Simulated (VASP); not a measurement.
BeTe, 16 atoms in the cell. The typed cell holds 16 atoms: a = 6.728 Å, b = 6.728 Å, c = 6.728 Å, α = 90.00°, β = 90.00°, γ = 90.00°. 

* Program: VASP 6.6.1
* Task: single point
* Functional: r2SCAN
* Potentials or basis: VASP PAW PBE potentials, release 64 (Be, Te)
* Cutoff: 520 eV
* k mesh: 2 × 2 × 2
* Occupations: fermi-dirac, width 0.086 eV
* Spin: no spin polarisation
* Dipole correction: no
* Further INCAR settings: LREAL = Auto; ALGO = Normal; EDIFF = 1e-06; NBANDS = 46

Potentials or basis: VASP PAW PBE potentials, release 64 (Be, Te).

Command:

```bash
$ cat potpaw_PBE.64/Be/POTCAR potpaw_PBE.64/Te/POTCAR > POTCAR
$ cp INCAR.step1 INCAR
$ mpirun -np 1 vasp_std > vasp.out
$ cp INCAR.step2 INCAR
$ mpirun -np 1 vasp_std > vasp.out
```

Hardware: 1 thread of Intel(R) Xeon(R) Platinum 8259CL CPU @ 2.50GHz (Skylake/Cascade Lake), with other jobs on the host.

**Question.** How long does it take, and how much memory?

**Answer.** It took 10 min on 1 thread of Intel(R) Xeon(R) Platinum 8259CL CPU @ 2.50GHz (Skylake/Cascade Lake) (shared host), peak memory 0.38 GiB. Counts: k points 8.
